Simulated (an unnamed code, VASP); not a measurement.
SnTe: VASP beside the unnamed code

```
CELL_PARAMETERS angstrom
0.00000 3.61115 3.61115
3.61115 0.00000 3.61115
3.61115 3.61115 0.00000
ATOMIC_POSITIONS crystal
Sn 0.00000 0.00000 0.00000
Te 0.25000 0.25000 0.25000
```

Alike in both runs: task single point; functional PBEsol; k mesh 4 × 4 × 4; no spin polarisation.

|  | VASP | unnamed code |
| --- | --- | --- |
| version | VASP 6.6.1 | unnamed code |
| potentials or method | VASP PAW PBE potentials, release 64 (Sn_d, Te), cutoff 500 eV | plane waves, PAW |
| occupations | gaussian, width 0.01 eV | fixed |
| valence electrons in the cell | 20 | 30 |

|  | VASP | unnamed code | unnamed code less VASP |
| --- | --- | --- | --- |
| gap on the k mesh at the Fermi level (eV) | 0.03 | 0.04 | +0.004 |

VASP's potentials were made for PBE, not for PBEsol, and the unnamed code warns of the same on its side. VASP's potentials hold 20 valence electrons a cell and the unnamed code's 30, so a difference there can come from the potentials and not from the codes. The unnamed code's warnings: metallic iterate.

Neither program's run includes spin-orbit coupling.
